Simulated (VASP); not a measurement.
# SrTiO3 (I4/mcm) in VASP: single point with r2SCAN+U

Aim: the single point of SrTiO3 with r2SCAN+U.

All numbers are computed with VASP 6.6.1; they aren't measurements. Logs are shortened: lines on timing, memory, paths and dates and some standing lists are left out, and cuts for length are marked.

### Step 1. The cell of the first run

The structure is tetragonal, space group I4/mcm (No. 140). Conventional cell: a = 5.527 Å, b = 5.527 Å, c = 7.862 Å, α = 90.00°, β = 90.00°, γ = 90.00°. Sr (site symmetry -42m) has 12 O at 2.64 to 2.90 Å and 8 Ti at 3.39 Å within 3.5 Å. Ti (site symmetry 4/m) has 6 O at 1.96 to 1.97 Å within 2.6 Å. Within 2.6 Å of O (site symmetry 422) lie 2 Ti at 1.97 Å. Within 3.0 Å of O (site symmetry m2m) lie 2 Ti at 1.96 Å and 4 Sr at 2.64 to 2.90 Å and 8 O at 2.78 Å.

### Step 2. Single point, r2SCAN+U

POSCAR

```
SrTiO3
1.0
   -2.7634523506      2.7634523506      3.9308763576
    2.7634523506     -2.7634523506      3.9308763576
    2.7634523506      2.7634523506     -3.9308763576
Sr Ti O
2 2 6
Direct
    0.7500000000      0.2500000000      0.5000000000
    0.2500000000      0.7500000000      0.5000000000
    0.0000000000      0.0000000000      0.0000000000
    0.5000000000      0.5000000000      0.0000000000
    0.2500000000      0.2500000000      0.0000000000
    0.7500000000      0.7500000000      0.0000000000
    0.7263191147      0.2263191147      0.9526382294
    0.2263191147      0.2736808853      0.5000000000
    0.2736808853      0.7736808853      0.0473617706
    0.7736808853      0.7263191147      0.5000000000
```

INCAR.step1

```
SYSTEM = SrTiO3
PREC = Accurate ; ENCUT = 660
ISMEAR = 0 ; SIGMA = 0.02
LREAL = .FALSE. ; LASPH = .TRUE.
NELM = 200 ; LMAXMIX = 4
LDAU = .TRUE. ; LDAUTYPE = 2
LDAUL = -1 2 -1 ; LDAUU = 0 4 0
LDAUJ = 0 0 0 ; NBANDS = 51
GGA = PE ; ALGO = Normal
EDIFF = 1E-5 ; LWAVE = .TRUE.
LCHARG = .FALSE. ; GGA_COMPAT = .FALSE.
```

INCAR.step2

```
SYSTEM = SrTiO3
PREC = Accurate ; ENCUT = 660
EDIFF = 1E-6 ; ISMEAR = 0
SIGMA = 0.02 ; LREAL = .FALSE.
LASPH = .TRUE. ; NELM = 200
ALGO = Normal ; ISIF = 2
LWAVE = .FALSE. ; LCHARG = .FALSE.
LMAXMIX = 4 ; LDAU = .TRUE.
LDAUTYPE = 2 ; LDAUL = -1 2 -1
LDAUU = 0 4 0 ; LDAUJ = 0 0 0
LDAUPRINT = 1 ; METAGGA = R2SCAN
LMIXTAU = .TRUE. ; NBANDS = 51
ISTART = 1 ; GGA_COMPAT = .FALSE.
```

KPOINTS

```
regular mesh
0
G
  6 6 6
  0 0 0
```

Potentials or basis: VASP PAW PBE potentials, release 64 (Sr_sv, Ti_sv, O).

Started as:

```bash
> cat potpaw_PBE.64/Sr_sv/POTCAR potpaw_PBE.64/Ti_sv/POTCAR potpaw_PBE.64/O/POTCAR > POTCAR
> cp INCAR.step1 INCAR
> mpirun -np 1 vasp_std > vasp.out
> cp INCAR.step2 INCAR
> mpirun -np 1 vasp_std > vasp.out
```

OUTCAR:

```text
SYSTEM = SrTiO3
   PREC = Accurate
   ENCUT = 660
   EDIFF = 1E-6
   ISMEAR = 0
   LREAL = .FALSE.
   LASPH = .TRUE.
   NELM = 200
   ISIF = 2
   METAGGA = R2SCAN
   ISTART = 1

 ion  position               nearest neighbor table
   1  0.750  0.250  0.500-   9 2.64   8 2.64  10 2.64   7 2.64   5 2.76   6 2.76   6 2.76   5 2.76
                             7 2.90   9 2.90   8 2.90  10 2.90   4 3.39   3 3.39   4 3.39   3 3.39
   2  0.250  0.750  0.500-   7 2.64   8 2.64  10 2.64   9 2.64   5 2.76   6 2.76   5 2.76   6 2.76
                             9 2.90   7 2.90  10 2.90   8 2.90   4 3.39   3 3.39   4 3.39   3 3.39
   3  0.000  0.000  0.000-   7 1.96   9 1.96   8 1.96  10 1.96   5 1.97   6 1.97   1 3.39   1 3.39
                             2 3.39   2 3.39   1 3.39   2 3.39   1 3.39   2 3.39
   4  0.500  0.500  0.000-   7 1.96   9 1.96  10 1.96   8 1.96   5 1.97   6 1.97   1 3.39   1 3.39
                             2 3.39   2 3.39   2 3.39   1 3.39   2 3.39   1 3.39
   5  0.250  0.250  0.000-   3 1.97   4 1.97   1 2.76   2 2.76   2 2.76   1 2.76
   6  0.750  0.750  0.000-   3 1.97   4 1.97   1 2.76   2 2.76   1 2.76   2 2.76
   7  0.726  0.226  0.953-   3 1.96   4 1.96   2 2.64   1 2.64   1 2.90   2 2.90
   8  0.226  0.274  0.500-   4 1.96   3 1.96   1 2.64   2 2.64   1 2.90   2 2.90
   9  0.274  0.774  0.047-   3 1.96   4 1.96   1 2.64   2 2.64   2 2.90   1 2.90
  10  0.774  0.726  0.500-   3 1.96   4 1.96   1 2.64   2 2.64   1 2.90   2 2.90

  LATTYP: Found a body centered tetragonal cell.
 ALAT       =     5.5269047012
 C/A-ratio  =     1.4224512888

  Lattice vectors:

 A1 = (  -2.7634523506,   2.7634523506,   3.9308763576)
 A2 = (   2.7634523506,  -2.7634523506,   3.9308763576)
 A3 = (   2.7634523506,   2.7634523506,  -3.9308763576)

Analysis of symmetry for initial positions (statically):
=====================================================================
 Subroutine PRICEL returns:
 Original cell was already a primitive cell.

 Routine SETGRP: Setting up the symmetry group for a
 body centered tetragonal supercell.

 Subroutine GETGRP returns: Found 16 space group operations
 (whereof  8 operations were pure point group operations)
 out of a pool of 16 trial point group operations.

The static configuration has the point symmetry C_4h.
 The point group associated with its full space group is D_4h.

Analysis of symmetry for dynamics (positions and initial velocities):
=====================================================================
 Subroutine PRICEL returns:
 Original cell was already a primitive cell.

 Routine SETGRP: Setting up the symmetry group for a
 body centered tetragonal supercell.

 Subroutine GETGRP returns: Found 16 space group operations
 (whereof  8 operations were pure point group operations)
 out of a pool of 16 trial point group operations.

The dynamic configuration has the point symmetry C_4h.
 The point group associated with its full space group is D_4h.

 Subroutine INISYM returns: Found 16 space group operations
 (whereof  8 operations are pure point group operations),
 and found     1 'primitive' translations

----------------------------------------------------------------------------------------

                                     Primitive cell

  volume of cell :     120.0752

  direct lattice vectors                    reciprocal lattice vectors
    -2.763452351  2.763452351  3.930876358     0.000000000  0.180933100  0.127198099
     2.763452351 -2.763452351  3.930876358     0.180933100  0.000000000  0.127198099
     2.763452351  2.763452351 -3.930876358     0.180933100  0.180933100  0.000000000

  length of vectors
     5.543025052  5.543025052  5.543025052     0.221169941  0.221169941  0.255878044

  position of ions in fractional coordinates (direct lattice)
     0.750000000  0.250000000  0.500000000
     0.250000000  0.750000000  0.500000000
     0.000000000  0.000000000  0.000000000
     0.500000000  0.500000000  0.000000000
     0.250000000  0.250000000  0.000000000
     0.750000000  0.750000000  0.000000000
     0.726319115  0.226319115  0.952638229
     0.226319115  0.273680885  0.500000000
     0.273680885  0.773680885  0.047361771
     0.773680885  0.726319115  0.500000000

[... 110 lines left out ...]
   angular momentum for each species LDAUL =    -1    2   -1
   U (eV)           for each species LDAUU =   0.0  4.0  0.0
   J (eV)           for each species LDAUJ =   0.0  0.0  0.0
   METAGGA = R2SCAN    functional components
   LHFCALC =     F    Hartree Fock is set to
   AEXX    =    0.0000 exact exchange contribution
   IVDW    =     0    specifies the selected vdW correction
   LEPSILON=     F    determine dielectric tensor
   LRPA    =     F    only Hartree local field effects (RPA)
 non-spin polarized calculation
 Gauss-broadening in eV      SIGMA  =   0.02
  energy-cutoff  :      660.00
  volume of cell :      120.08
 maximum number of plane-waves:      4650
 NGX is ok and might be reduce to    48

atom =   3  type =  2  l = 2

 onsite density matrix

spin component  1

  0.2443 -0.0000  0.0000  0.0000  0.0247
 -0.0000  0.0941 -0.0000  0.0000  0.0000
  0.0000 -0.0000  0.2467  0.0000 -0.0000
  0.0000  0.0000  0.0000  0.0941  0.0000
  0.0247  0.0000 -0.0000  0.0000  0.0986

spin component  2

  0.2443 -0.0000  0.0000  0.0000  0.0247
 -0.0000  0.0941 -0.0000  0.0000  0.0000
  0.0000 -0.0000  0.2467  0.0000 -0.0000
  0.0000  0.0000  0.0000  0.0941  0.0000
  0.0247  0.0000 -0.0000  0.0000  0.0986

 occupancies and eigenvectors

  o =  0.0941  v =  0.0000  0.0000  0.0000  1.0000 -0.0000  0.0000  0.0000  0.0000  0.0000  0.0000      0.0000  0.0000  0.0000  0.0000  0.0000  0.0000  0.0000  0.0000  0.0000  0.0000
  o =  0.0941  v =  0.0000  0.0000  0.0000  0.0000  0.0000  0.0000  0.0000  0.0000  1.0000 -0.0000      0.0000  0.0000  0.0000  0.0000  0.0000  0.0000  0.0000  0.0000  0.0000  0.0000
  o =  0.0941  v =  0.0000  1.0000  0.0000 -0.0000  0.0000  0.0000  0.0000  0.0000  0.0000  0.0000      0.0000  0.0000  0.0000  0.0000  0.0000  0.0000  0.0000  0.0000  0.0000  0.0000
  o =  0.0941  v =  0.0000  0.0000  0.0000  0.0000  0.0000  0.0000  1.0000  0.0000 -0.0000  0.0000      0.0000  0.0000  0.0000  0.0000  0.0000  0.0000  0.0000  0.0000  0.0000  0.0000
  o =  0.0945  v =  0.0000  0.0000  0.0000  0.0000  0.0000  0.1627  0.0000 -0.0000 -0.0000 -0.9867      0.0000  0.0000  0.0000  0.0000  0.0000  0.0000  0.0000  0.0000  0.0000  0.0000
  o =  0.0945  v =  0.1627  0.0000 -0.0000 -0.0000 -0.9867  0.0000  0.0000  0.0000  0.0000  0.0000      0.0000  0.0000  0.0000  0.0000  0.0000  0.0000  0.0000  0.0000  0.0000  0.0000
  o =  0.2467  v =  0.0000 -0.0000  1.0000  0.0000 -0.0000  0.0000  0.0000  0.0000  0.0000  0.0000      0.0000  0.0000  0.0000  0.0000  0.0000  0.0000  0.0000  0.0000  0.0000  0.0000
  o =  0.2467  v =  0.0000  0.0000  0.0000  0.0000  0.0000  0.0000 -0.0000  1.0000  0.0000 -0.0000      0.0000  0.0000  0.0000  0.0000  0.0000  0.0000  0.0000  0.0000  0.0000  0.0000
  o =  0.2484  v =  0.0000  0.0000  0.0000  0.0000  0.0000 -0.9867  0.0000 -0.0000 -0.0000 -0.1627      0.0000  0.0000  0.0000  0.0000  0.0000  0.0000  0.0000  0.0000  0.0000  0.0000
  o =  0.2484  v = -0.9867  0.0000 -0.0000 -0.0000 -0.1627  0.0000  0.0000  0.0000  0.0000  0.0000      0.0000  0.0000  0.0000  0.0000  0.0000  0.0000  0.0000  0.0000  0.0000  0.0000

atom =   4  type =  2  l = 2

 onsite density matrix

spin component  1

  0.2443 -0.0000  0.0000  0.0000 -0.0247
 -0.0000  0.0941 -0.0000  0.0000 -0.0000
  0.0000 -0.0000  0.2467 -0.0000  0.0000
  0.0000  0.0000 -0.0000  0.0941  0.0000
 -0.0247 -0.0000  0.0000  0.0000  0.0986

spin component  2

  0.2443 -0.0000  0.0000  0.0000 -0.0247
 -0.0000  0.0941 -0.0000  0.0000 -0.0000
  0.0000 -0.0000  0.2467 -0.0000  0.0000
  0.0000  0.0000 -0.0000  0.0941  0.0000
 -0.0247 -0.0000  0.0000  0.0000  0.0986

 occupancies and eigenvectors

  o =  0.0941  v =  0.0000 -1.0000 -0.0000  0.0000  0.0000  0.0000  0.0000  0.0000  0.0000  0.0000      0.0000  0.0000  0.0000  0.0000  0.0000  0.0000  0.0000  0.0000  0.0000  0.0000
  o =  0.0941  v =  0.0000  0.0000  0.0000  0.0000  0.0000  0.0000 -1.0000 -0.0000  0.0000  0.0000      0.0000  0.0000  0.0000  0.0000  0.0000  0.0000  0.0000  0.0000  0.0000  0.0000
  o =  0.0941  v =  0.0000  0.0000 -0.0000  1.0000  0.0000  0.0000  0.0000  0.0000  0.0000  0.0000      0.0000  0.0000  0.0000  0.0000  0.0000  0.0000  0.0000  0.0000  0.0000  0.0000
  o =  0.0941  v =  0.0000  0.0000  0.0000  0.0000  0.0000  0.0000  0.0000 -0.0000  1.0000  0.0000      0.0000  0.0000  0.0000  0.0000  0.0000  0.0000  0.0000  0.0000  0.0000  0.0000
  o =  0.0945  v =  0.0000  0.0000  0.0000  0.0000  0.0000  0.1627  0.0000 -0.0000 -0.0000  0.9867      0.0000  0.0000  0.0000  0.0000  0.0000  0.0000  0.0000  0.0000  0.0000  0.0000
  o =  0.0945  v =  0.1627  0.0000 -0.0000 -0.0000  0.9867  0.0000  0.0000  0.0000  0.0000  0.0000      0.0000  0.0000  0.0000  0.0000  0.0000  0.0000  0.0000  0.0000  0.0000  0.0000
  o =  0.2467  v =  0.0000  0.0000  0.0000  0.0000  0.0000  0.0000 -0.0000  1.0000  0.0000  0.0000      0.0000  0.0000  0.0000  0.0000  0.0000  0.0000  0.0000  0.0000  0.0000  0.0000
  o =  0.2467  v =  0.0000 -0.0000  1.0000  0.0000  0.0000  0.0000  0.0000  0.0000  0.0000  0.0000      0.0000  0.0000  0.0000  0.0000  0.0000  0.0000  0.0000  0.0000  0.0000  0.0000
  o =  0.2484  v = -0.9867  0.0000 -0.0000 -0.0000  0.1627  0.0000  0.0000  0.0000  0.0000  0.0000      0.0000  0.0000  0.0000  0.0000  0.0000  0.0000  0.0000  0.0000  0.0000  0.0000
  o =  0.2484  v =  0.0000  0.0000  0.0000  0.0000  0.0000 -0.9867  0.0000 -0.0000 -0.0000  0.1627      0.0000  0.0000  0.0000  0.0000  0.0000  0.0000  0.0000  0.0000  0.0000  0.0000

 number of electron      80.0000005 magnetization

 Free energy of the ion-electron system (eV)
  ---------------------------------------------------
  ext. energy  EPLUGINS =         0.00000000
  ---------------------------------------------------
  free energy    TOTEN  =      -121.45075975 eV

  energy without entropy =     -121.45075975  energy(sigma->0) =     -121.45075975

 E-fermi :   3.9422     XC(G=0): -11.8927

 val. band max:        3.8037291045   @ k =   0.0000   0.0000   0.0000
 cond. band min:       6.7277228220   @ k =   0.0000   0.0000   0.0000
 fundamental gap:      2.9239937174
 Fermi energy:         3.9421612614

 k-point     1 :       0.0000    0.0000    0.0000
  band No.  band energies     occupation
      1     -55.8779      2.00000
      2     -55.8735      2.00000
      3     -31.0735      2.00000
      4     -31.0724      2.00000
      5     -31.0724      2.00000
      6     -31.0150      2.00000
[... 1285 lines left out ...]
     50      10.9174      0.00000
     51      11.1509      0.00000

 [... further k-points ...]

------------------------ aborting loop because EDIFF is reached ----------------------------------------

  FORCE on cell =-STRESS in cart. coord.  units (eV):
  Direction    XX          YY          ZZ          XY          YZ          ZX
  --------------------------------------------------------------------------------------
  -------------------------------------------------------------------------------------
  Total        2.1861572      2.1861572      2.1893662      0.0000000     -0.0000000      0.0000000
  in kB       29.1701475     29.1701475     29.2129657      0.0000000     -0.0000000      0.0000000
  external PRESSURE =      29.1844202 kB  Pullay stress =       0.0000000 kB

 VOLUME and BASIS-vectors are now :
 -----------------------------------------------------------------------------
  energy-cutoff  :      660.00
  volume of cell :      120.08
      direct lattice vectors                 reciprocal lattice vectors
    -2.763452351  2.763452351  3.930876358     0.000000000  0.180933100  0.127198099
     2.763452351 -2.763452351  3.930876358     0.180933100  0.000000000  0.127198099
     2.763452351  2.763452351 -3.930876358     0.180933100  0.180933100  0.000000000

 POSITION                                       TOTAL-FORCE (eV/Angst)
 -----------------------------------------------------------------------------------
     -0.00000      2.76345      1.96544         0.000000      0.000000     -0.000000
      2.76345     -0.00000      1.96544        -0.000000      0.000000     -0.000000
      0.00000      0.00000      0.00000         0.000000      0.000000     -0.000000
      0.00000      0.00000      3.93088        -0.000000      0.000000     -0.000000
      0.00000      0.00000      1.96544        -0.000000      0.000000     -0.000000
      0.00000      0.00000      5.89631        -0.000000      0.000000     -0.000000
      1.25084      4.01430     -0.00000        -0.011736     -0.011736      0.000000
      1.51261      1.25084      0.00000         0.011736     -0.011736      0.000000
      1.51261     -1.25084      3.93088         0.011736      0.011736     -0.000000
      1.25084      1.51261      3.93088        -0.011736      0.011736     -0.000000
 -----------------------------------------------------------------------------------
    total drift:                                0.000000      0.000000      0.000000

  FREE ENERGIE OF THE ION-ELECTRON SYSTEM (eV)
  ---------------------------------------------------
  free  energy   TOTEN  =      -121.4507597538 eV

  energy  without entropy=     -121.4507597538  energy(sigma->0) =     -121.45075975
```

Wall time 30 min (1 thread of AMD EPYC (Zen 3), shared host); peak memory 0.47 GiB.

What came out:

| Quantity | Value |
| --- | --- |
| Free energy | -121.4508 eV |
| Pressure | 2.9 GPa |
| Largest force | 0.017 eV/Å |
| Band gap on the k mesh | 2.92 eV |

Forces on the atoms (eV/Å):
```
Sr   0.000  0.000  0.000
Sr   0.000  0.000  0.000
Ti   0.000  0.000  0.000
Ti   0.000  0.000  0.000
O    0.000  0.000  0.000
O    0.000  0.000  0.000
O   -0.012 -0.012  0.000
O    0.012 -0.012  0.000
O    0.012  0.012  0.000
O   -0.012  0.012  0.000
```

Eigenvalues of the final occupation matrices:
```
    site  spin  trace               eigenvalues
site 3 d     1   0.78  0.09 0.09 0.09 0.25 0.25
site 3 d     2   0.78  0.09 0.09 0.09 0.25 0.25
site 4 d     1   0.78  0.09 0.09 0.09 0.25 0.25
site 4 d     2   0.78  0.09 0.09 0.09 0.25 0.25
```

Caveat: the PAW data sets were made with another functional, which shifts forces and pressure a little. A k mesh can miss the band edges.
